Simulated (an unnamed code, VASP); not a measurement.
## Pt in VASP and in the unnamed code

The input INCAR:

```
SYSTEM = Pt
PREC = Accurate
ENCUT = 520
EDIFF = 1E-7
ISMEAR = 0
SIGMA = 0.15
LREAL = .FALSE.
LASPH = .TRUE.
NELM = 60
ALGO = Normal
ISIF = 2
LWAVE = .FALSE.
LCHARG = .FALSE.
GGA = PE
NBANDS = 11
```

The input KPOINTS:

```
regular mesh
0
G
  20 20 20
  0 0 0
```

POSCAR

```
Pt
1.0
    0.0992482356      1.9750398879      1.9750398879
    1.9750398879      0.0992482356      1.9750398879
    1.9750398879      1.9750398879      0.0992482356
Pt
1
Direct
    0.0000000000      0.0000000000      0.0000000000
```

Input for the unnamed code:

```yaml
crystal:
  lattice:
    - [0.0992482356, 1.9750398879, 1.9750398879]
    - [1.9750398879, 0.0992482356, 1.9750398879]
    - [1.9750398879, 1.9750398879, 0.0992482356]
  atoms:
    - { symbol: Pt, position: [0.0, 0.0, 0.0] }
basis:
  ecutwfc: 420
kpoints:
  mp_grid: { grid: [20, 20, 20] }
hamiltonian:
  xc: pbe
  pseudopotentials: { kind: paw, paw: { folder: soft_1 } }
scf:
  occupations: { method: gaussian, width: 0.15 }
output:
  forces: true
  stress: true
  eigenvalues: true
```

Change from the starting cell: equal engineering shear yz, xz and xy +0.0500, equal normal strain along x, y and z -0.0300.

Alike in both runs: task single point; functional PBE; k mesh 20 × 20 × 20; occupations gaussian, width 0.15 eV; no spin polarisation.

|  | VASP | unnamed code |
| --- | --- | --- |
| version | VASP 6.6.1 | unnamed code |
| potentials or method | VASP PAW PBE potentials, release 64 (Pt) | scalar-relativistic, plane waves, PAW |
| plane-wave cutoff (eV) | 520 | 420 |
| valence electrons in the cell | 10 | 18 |

```tsv
	VASP	unnamed code	unnamed code less VASP
gap on the k mesh at the Fermi level (eV)	none	none	-
pressure (GPa)	31.6	32.2	+0.59
traceless stress, the component that is largest in VASP (GPa)	-6.66	-6.67	-0.013
```

A gap of «none» marks a metal or a gap that the smearing closes. Both programs put the cell under a high pressure, so it lies far from rest at this level. VASP's potentials hold 10 valence electrons a cell and the unnamed code's 18, so a difference there can come from the potentials and not from the codes.

Neither program's run includes spin-orbit coupling.

How long it took:

|  | VASP | unnamed code |
| --- | --- | --- |
| wall time | not given | 15 s |
| run on | 1 core | 1 thread |
| processor | Intel Xeon Platinum 8259CL (Skylake/Cascade Lake) | Arm Neoverse N1 |
| launch command | `mpirun -np 1 vasp_std > vasp.out` | `dft run input.yaml --threads 1 --pin off --max-ram 2048MiB --backend cpu --events-out ev --progress --plain --runs-dir out` |

Each run was timed once on a host shared with other jobs, which can slow it. A run may also have computed things that aren't shown. The unnamed code was a development build.
